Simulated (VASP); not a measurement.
# TiSn5 (P6/mmm) in VASP: a series of runs

The runs below take TiSn5 through relaxation of cell and atoms, single point, with PBE.

Everything below comes from runs of VASP 6.6.1. Logs are shortened: lines on timing, memory, paths and dates and some standing lists are left out, and cuts for length are marked.

## Step 1: The cell of the first run

The structure is hexagonal, space group P6/mmm (No. 191). The conventional cell has a = 5.916 Å, b = 5.916 Å, c = 4.889 Å, α = 90.00°, β = 90.00°, γ = 120.00°. Ti (site symmetry 6/mmm) has 18 Sn at 3.42 to 3.84 Å within 4.5 Å. Within 3.9 Å of Sn (site symmetry -6m2) lie 9 Sn at 2.98 to 3.42 Å and 3 Ti at 3.42 Å. Sn (site symmetry mmm) has 8 Sn at 2.96 to 2.98 Å and 4 Ti at 3.84 Å within 3.9 Å.

The cell was generated, and may not be a known phase.

## Step 2: Relaxation of cell and atoms, PBE

File INCAR:

```
SYSTEM = TiSn5
PREC     = Accurate       ! precision mode
ENCUT    = 600            ! plane-wave cutoff, eV
EDIFF    = 1E-6           ! SCF threshold, eV
ISMEAR   = 0              ! smearing method
SIGMA    = 0.1            ! smearing width, eV
LREAL    = .False.        ! projectors in reciprocal space
LASPH    = .True.         ! aspherical terms in the spheres
NELM     = 60             ! most SCF steps
ALGO     = Fast           ! electronic algorithm
ISIF     = 3              ! what is computed and relaxed
LWAVE    = .False.        ! write WAVECAR
LCHARG   = .False.        ! write CHGCAR
GGA      = PE             ! functional
IBRION   = 2              ! ionic algorithm
NSW      = 90             ! ionic steps
EDIFFG   = -0.04          ! ionic threshold
```

File KPOINTS:

```
Automatic mesh
0
Gamma
  3 3 4
  0 0 0
```

File POSCAR:

```
TiSn5
1.0
    5.9162133800      0.0000000000      0.0000000000
   -2.9581066900      5.1235910800      0.0000000000
    0.0000000000      0.0000000000      4.8885785500
Ti Sn
1 5
Direct
    0.0000000000      0.0000000000      0.0000000000
    0.3333333300      0.6666666700      0.0000000000
    0.6666666700      0.3333333300      0.0000000000
    0.5000000000      0.0000000000      0.5000000000
    0.5000000000      0.5000000000      0.5000000000
    0.0000000000      0.5000000000      0.5000000000
```

Potentials or basis: VASP PAW PBE potentials, release 64 (Ti_sv, Sn_d).

Started as:

```console
$ cat potpaw_PBE.64/Ti_sv/POTCAR potpaw_PBE.64/Sn_d/POTCAR > POTCAR
$ mpirun -np 1 vasp_std > vasp.out
```

OUTCAR:

```text
SYSTEM = TiSn5
   PREC = Accurate
   ENCUT = 600
   EDIFF = 1E-6
   ISMEAR = 0
   LREAL = .False.
   LASPH = .True.
   NELM = 60
   ISIF = 3
   GGA = PE
   IBRION = 2
   NSW = 90
   EDIFFG = -0.04

 ion  position               nearest neighbor table
   1  0.000  0.000  0.000-
   2  0.333  0.667  0.000-   4 2.98   4 2.98   6 2.98   6 2.98   5 2.98   5 2.98   3 3.42   3 3.42
                             3 3.42
   3  0.667  0.333  0.000-   4 2.98   4 2.98   6 2.98   6 2.98   5 2.98   5 2.98   2 3.42   2 3.42
                             2 3.42
   4  0.500  0.000  0.500-   5 2.96   6 2.96   5 2.96   6 2.96   2 2.98   3 2.98   2 2.98   3 2.98

   5  0.500  0.500  0.500-   4 2.96   4 2.96   6 2.96   6 2.96   2 2.98   3 2.98   2 2.98   3 2.98

   6  0.000  0.500  0.500-   4 2.96   4 2.96   5 2.96   5 2.96   2 2.98   3 2.98   2 2.98   3 2.98

  LATTYP: Found a hexagonal cell.
 ALAT       =     5.9162133800
 C/A-ratio  =     0.8263019327

  Lattice vectors:

 A1 = (   5.9162133800,   0.0000000000,   0.0000000000)
 A2 = (  -2.9581066900,   5.1235910800,   0.0000000000)
 A3 = (   0.0000000000,   0.0000000000,   4.8885785500)

Analysis of symmetry for initial positions (statically):
=====================================================================
 Subroutine PRICEL returns:
 Original cell was already a primitive cell.

 Routine SETGRP: Setting up the symmetry group for a
 hexagonal supercell.

 Subroutine GETGRP returns: Found 24 space group operations
 (whereof 24 operations were pure point group operations)
 out of a pool of 24 trial point group operations.

The static configuration has the point symmetry D_6h.

Analysis of symmetry for dynamics (positions and initial velocities):
=====================================================================
 Subroutine PRICEL returns:
 Original cell was already a primitive cell.

 Routine SETGRP: Setting up the symmetry group for a
 hexagonal supercell.

 Subroutine GETGRP returns: Found 24 space group operations
 (whereof 24 operations were pure point group operations)
 out of a pool of 24 trial point group operations.

The dynamic configuration has the point symmetry D_6h.

 Subroutine INISYM returns: Found 24 space group operations
 (whereof 24 operations are pure point group operations),
 and found     1 'primitive' translations

----------------------------------------------------------------------------------------

                                     Primitive cell

  volume of cell :     148.1839

  direct lattice vectors                    reciprocal lattice vectors
     5.916213380  0.000000000  0.000000000     0.169027034  0.097587804  0.000000000
    -2.958106690  5.123591080  0.000000000     0.000000000  0.195175607  0.000000000
     0.000000000  0.000000000  4.888578550     0.000000000  0.000000000  0.204558440

  length of vectors
     5.916213380  5.916213379  4.888578550     0.195175607  0.195175607  0.204558440

  position of ions in fractional coordinates (direct lattice)
     0.000000000  0.000000000  0.000000000
     0.333333330  0.666666670  0.000000000
     0.666666670  0.333333330  0.000000000
     0.500000000  0.000000000  0.500000000
     0.500000000  0.500000000  0.500000000
     0.000000000  0.500000000  0.500000000

  ion indices of the primitive-cell ions
   primitive index   ion index
                 1           1
                 2           2
                 3           3
                 4           4
                 5           5
                 6           6

----------------------------------------------------------------------------------------

 KPOINTS: Automatic mesh

Automatic generation of k-mesh.
 Grid dimensions read from file:
 generate k-points for:    3    3    4

 Generating k-lattice:

  Cartesian coordinates                     Fractional coordinates (reciprocal lattice)
     0.056342345  0.032529268  0.000000000     0.333333333  0.000000000  0.000000000
     0.000000000  0.065058536  0.000000000     0.000000000  0.333333333  0.000000000
     0.000000000  0.000000000  0.051139610     0.000000000  0.000000000  0.250000000

  Length of vectors
     0.065058536  0.065058536  0.051139610

  Shift w.r.t. Gamma in fractional coordinates (k-lattice)
     0.000000000  0.000000000  0.000000000

 Subroutine IBZKPT returns following result:
 ===========================================

 Found      9 irreducible k-points:

 Following reciprocal coordinates:
            Coordinates               Weight
  0.000000  0.000000  0.000000      1.000000
  0.333333  0.000000  0.000000      6.000000
  0.333333  0.333333  0.000000      2.000000
  0.000000  0.000000  0.250000      2.000000
  0.333333  0.000000  0.250000     12.000000
  0.333333  0.333333  0.250000      4.000000
  0.000000  0.000000  0.500000      1.000000
  0.333333  0.000000  0.500000      6.000000
  0.333333  0.333333  0.500000      2.000000
   k-points           NKPTS =      9   k-points in BZ     NKDIM =      9   number of bands    NBANDS=     49
   number of dos      NEDOS =    301   number of ions     NIONS =      6
   total plane-waves  NPLWV =  92160
   dimension x,y,z NGX =    48 NGY =   48 NGZ =   40
   dimension x,y,z NGXF=    96 NGYF=   96 NGZF=   80
   ions per type =               1   5
   NGX,Y,Z   is equivalent  to a cutoff of  13.49, 13.49, 13.60 a.u.
   NGXF,Y,Z  is equivalent  to a cutoff of  26.98, 26.98, 27.21 a.u.
 SYSTEM =  TiSn5
   PREC   = accura    normal or accurate (medium, high low for compatibility)
   ISTART =      0    job   : 0-new  1-cont  2-samecut
   ICHARG =      2    charge: 1-file 2-atom 10-const
   ISPIN  =      1    spin polarized calculation?
   LNONCOLLINEAR =      F non collinear calculations
   LSORBIT =      F    spin-orbit coupling
   LASPH  =      T    aspherical Exc in radial PAW
   ENCUT  =  600.0 eV  44.10 Ry    6.64 a.u.  11.82 11.82  9.76*2*pi/ulx,y,z
   NELM   =     60;   NELMIN=  2; NELMDL= -5     # of ELM steps
   EDIFF  = 0.1E-05   stopping-criterion for ELM
   LREAL  =      F    real-space projection
   EDIFFG = -.4E-01   stopping-criterion for IOM
   NSW    =     90    number of steps for IOM
   IBRION =      2    ionic relax: 0-MD 1-quasi-New 2-CG
   NFREE  =      1    steps in history (QN), initial steepest desc. (CG)
   ISIF   =      3    stress and relaxation
   ISYM   =      2    0-nonsym 1-usesym 2-fastsym
   POTIM  = 0.5000    time-step for ionic-motion
   TEBEG  =    0.0;   TEEND  =   0.0 temperature during run
   PSTRESS=    0.0 pullay stress
   NELECT =      82.0000    total number of electrons
   NUPDOWN=      -1.0000    fix difference up-down
   EMIN   =  10.00;   EMAX   =-10.00  energy-range for DOS
   EFERMI =   0.00;   METHOD = LEGACY
   ISMEAR =     0;   SIGMA  =   0.10  broadening in eV -4-tet -1-fermi 0-gaus
   EFERMI_NEDOS =   21; number of points for ismear=-14 and -15
   IALGO  =     68    algorithm
   IMIX   =      4    mixing-type and parameters
     AMIX     =   0.40;   BMIX     =  1.00
     AMIX_MAG =   1.60;   BMIX_MAG =  1.00
  volume/ion in A,a.u.               =      24.70       166.67
  Fermi-wavevector in a.u.,A,eV,Ry     =   1.344041  2.539869 24.578189  1.806446
  Thomas-Fermi vector in A             =   2.472066
   LORBIT       =      0    0 simple, 1 ext, 2 COOP (PROOUT), +10 PAW based schemes
   GGA     = PE    functional components
   LHFCALC =     F    Hartree Fock is set to
   AEXX    =    0.0000 exact exchange contribution
   IVDW    =     0    specifies the selected vdW correction
   LEPSILON=     F    determine dielectric tensor
   LRPA    =     F    only Hartree local field effects (RPA)
 conjugate gradient relaxation of ions
 non-spin polarized calculation
 RMM-DIIS sequential band-by-band and
 Gauss-broadening in eV      SIGMA  =   0.10
  energy-cutoff  :      600.00
  volume of cell :      148.18
 maximum number of plane-waves:      4986
 NGX is ok and might be reduce to    48

--------------------------------------- Ionic step        1  -------------------------------------------

 number of electron      82.0000007 magnetization

 Free energy of the ion-electron system (eV)
  ---------------------------------------------------
  ext. energy  EPLUGINS =         0.00000000
  ---------------------------------------------------
  free energy    TOTEN  =       -23.15948384 eV

  energy without entropy =      -23.12548766  energy(sigma->0) =      -23.14248575

 E-fermi :   8.7629     XC(G=0): -10.5593

 val. band max:        8.7003785073   @ k =   0.3333   0.0000   0.2500
 cond. band min:       8.7658833629   @ k =   0.0000   0.0000   0.2500
 fundamental gap:      0.0655048556
 Fermi energy:         8.7629310083

 k-point     1 :       0.0000    0.0000    0.0000
  band No.  band energies     occupation
      1     -49.0578      2.00000
      2     -25.4012      2.00000
      3     -25.2663      2.00000
      4     -25.2663      2.00000
      5     -13.2636      2.00000
      6     -13.1126      2.00000
[... 639 lines left out ...]
 POSITION                                       TOTAL-FORCE (eV/Angst)
 -----------------------------------------------------------------------------------
     -3.03240      5.25226      5.42882        -0.000000      0.000000      0.000000
     -0.00000      3.50151      5.42882         0.000000      0.000000      0.000000
      3.03240      1.75075      0.00000         0.000000      0.000000      0.000000
      0.00000      5.25226      2.71441        -0.000000      0.000000      0.000000
      1.51620      2.62613      2.71441        -0.000000      0.000000      0.000000
      4.54859      2.62613      2.71441        -0.000000      0.000000      0.000000
 -----------------------------------------------------------------------------------
    total drift:                                0.000000     -0.000000     -0.000000

  FREE ENERGIE OF THE ION-ELECTRON SYSTEM (eV)
  ---------------------------------------------------
  free  energy   TOTEN  =       -24.1873919403 eV

  energy  without entropy=      -24.1302453978  energy(sigma->0) =      -24.15881867

--------------------------------------- Ionic step        6  -------------------------------------------

 number of electron      81.9999996 magnetization

 Free energy of the ion-electron system (eV)
  ---------------------------------------------------
  ext. energy  EPLUGINS =         0.00000000
  ---------------------------------------------------
  free energy    TOTEN  =       -24.18942306 eV

  energy without entropy =      -24.13224281  energy(sigma->0) =      -24.16083294

 E-fermi :   6.9188     XC(G=0):  -9.8722

 val. band max:        6.9129713874   @ k =   0.3333   0.0000   0.2500
 cond. band min:       6.9697811874   @ k =   0.0000   0.0000   0.5000
 fundamental gap:      0.0568097999
 Fermi energy:         6.9187626897

 k-point     1 :       0.0000    0.0000    0.0000
  band No.  band energies     occupation
      1     -51.0035      2.00000
      2     -27.3604      2.00000
      3     -27.1970      2.00000
      4     -27.1970      2.00000
      5     -14.7342      2.00000
      6     -14.6496      2.00000
[... 479 lines left out ...]
 POSITION                                       TOTAL-FORCE (eV/Angst)
 -----------------------------------------------------------------------------------
      6.04110      0.00000      0.00000        -0.000000      0.000000     -0.000000
     -0.00000      3.48783      0.00000         0.000000      0.000000      0.000000
      3.02055      1.74392      0.00000        -0.000000     -0.000000     -0.000000
      3.02055      0.00000      2.72444         0.000000      0.000000     -0.000000
      1.51028      2.61587      2.72444         0.000000      0.000000     -0.000000
     -1.51028      2.61587      2.72444         0.000000      0.000000     -0.000000
 -----------------------------------------------------------------------------------
    total drift:                                0.000000      0.000000      0.000000

  FREE ENERGIE OF THE ION-ELECTRON SYSTEM (eV)
  ---------------------------------------------------
  free  energy   TOTEN  =       -24.1894230649 eV

  energy  without entropy=      -24.1322428082  energy(sigma->0) =      -24.16083294

 reached required accuracy - stopping structural energy minimisation
```

It took 52 min on 1 thread of Intel Xeon 8259CL, shared host; peak memory 0.35 GiB.

Results:

| Property | Result |
| --- | --- |
| Free energy | -24.1894 eV |
| Relaxed volume | 28.70 Å³/atom |
| Relaxed cell | a = 6.041 Å, b = 6.041 Å, c = 5.449 Å, α = 90.00°, β = 90.00°, γ = 120.00° |
| Space group after relaxing (to 0.1 Å) | P6/mmm (No. 191) |
| Energy gained by relaxing | 171.7 meV/atom |
| Ionic steps | 6 |
| Pressure after relaxing | 0.1 GPa |
| Band gap on the k mesh | zero (bands 41 and 42 overlap by 0.49 eV) |

The path:
| step | energy change (eV) | largest force (eV/Å) | pressure (GPa) | volume (Å³) |
| --- | --- | --- | --- | --- |
| 1 | 0.0000 | 0.0000 | 11.18 | 148.18 |
| 2 | -0.8386 | 0.0000 | -3.40 | 187.86 |
| 3 | -0.9997 | 0.0000 | -0.49 | 174.36 |
| 4 | -0.9999 | 0.0000 | -0.63 | 174.91 |
| 5 | -1.0279 | 0.0000 | -0.15 | 172.93 |
| 6 | -1.0299 | 0.0000 | 0.06 | 172.21 |

Final structure:
```xyz
6
Lattice="6.0411 0.0000 0.0000 -3.0206 5.2317 0.0000 0.0000 0.0000 5.4489" Properties=species:S:1:pos:R:3 pbc="T T T"
Ti    6.0411    0.0000    0.0000
Sn    0.0000    3.4878    0.0000
Sn    3.0206    1.7439    0.0000
Sn    3.0206    0.0000    2.7244
Sn    1.5103    2.6159    2.7244
Sn   -1.5103    2.6159    2.7244
```

Levels at points of the mesh, in eV from the Fermi level:
```tsv
k point	band 37	band 38	band 39	band 40	band 41	band 42	band 43	band 44	band 45	band 46
(0.00, 0.00, 0.00)	-2.58	-2.14	-0.78	-0.78	-0.21	0.10	0.10	0.22	0.81	0.95
(0.00, 0.00, 0.50)	-3.00	-2.18	-2.18	-0.05	-0.05	0.05	0.71	0.71	0.95	0.95
```

Caveat: the k points lie up to 0.40 Å⁻¹ apart in the final cell; the volume moved by over 15 % at a fixed basis, so the end points are rough; spin-orbit coupling is left out, which moves the levels of the heavy elements.

## Step 3: Single point, PBE, collinear spin

This run uses another cell than the first one, of 28.74 Å³/atom.

File INCAR:

```
SYSTEM = TiSn5
PREC = Accurate
ENCUT = 520
EDIFF = 1E-6
ISMEAR = 0
SIGMA = 0.1
LREAL = .False.
LASPH = .True.
NELM = 150
ALGO = Normal
ISIF = 2
LWAVE = .False.
LCHARG = .True.
ISPIN = 2
MAGMOM = 1 0 0 0 0 0
LORBIT = 11
LMAXMIX = 4
GGA = PE
LELF = .True.
LVHAR = .True.
NBANDS = 54
```

File KPOINTS:

```
regular mesh
0
Gamma
  3 3 4
  0 0 0
```

File POSCAR:

```
TiSn5
1.0
    6.0458466460      0.0000000000      0.0000000000
   -3.0229233230      5.2358567829      0.0000000000
    0.0000000000      0.0000000000      5.4475970044
Ti Sn
1 5
Direct
    0.0000000000      0.0000000000      0.0000000000
    0.3333333333      0.6666666667      0.0000000000
    0.6666666667      0.3333333333      0.0000000000
    0.5000000000      0.0000000000      0.5000000000
    0.5000000000      0.5000000000      0.5000000000
    0.0000000000      0.5000000000      0.5000000000
```

Potentials or basis: VASP PAW PBE potentials, release 64 (Ti_sv, Sn_d).

Started as:

```console
$ cat potpaw_PBE.64/Ti_sv/POTCAR potpaw_PBE.64/Sn_d/POTCAR > POTCAR
$ mpirun -np 1 vasp_std > vasp.out
```

Wall time 25 min (1 thread of Intel Xeon 8259CL, shared host); peak memory 0.45 GiB.

The run converged. Its results:

```yaml
Free_energy: -24.1956 eV
Pressure: 0.0 GPa
Band_gap_on_the_k_mesh: zero (filled and empty bands overlap)
Net_moment: 0.00 μB per cell
Valence_electrons_inside_the_program's_atomic_spheres: Ti 9.95; Sn 12.17, 12.25 (each value once)
```

Stress tensor (GPa, compression positive):
```
-0.06  0.00  0.00
 0.00 -0.06  0.00
 0.00  0.00  0.07
```

Levels at points of the mesh, in eV from the Fermi level:
Spin up:
| k point | band 38 | band 39 | band 40 | band 41 | band 42 | band 43 | band 44 | band 45 |
| --- | --- | --- | --- | --- | --- | --- | --- | --- |
| (0.00, 0.00, 0.00) | -2.13 | -0.77 | -0.77 | -0.22 | 0.10 | 0.10 | 0.22 | 0.81 |
| (0.00, 0.00, 0.50) | -2.18 | -2.18 | -0.05 | -0.05 | 0.05 | 0.71 | 0.71 | 0.94 |
Spin down:
```csv
k point,band 39,band 40,band 41,band 42,band 43,band 44
"(0.00, 0.00, 0.00)",-0.77,-0.77,-0.22,0.10,0.10,0.22
"(0.00, 0.00, 0.50)",-2.18,-0.05,-0.05,0.05,0.71,0.71
```

Caveat: the k points lie up to 0.40 Å⁻¹ apart; spin-orbit coupling is left out, which moves the levels of the heavy elements.

The gap in the log of VASP goes by the Fermi energy; the results here count the filled bands.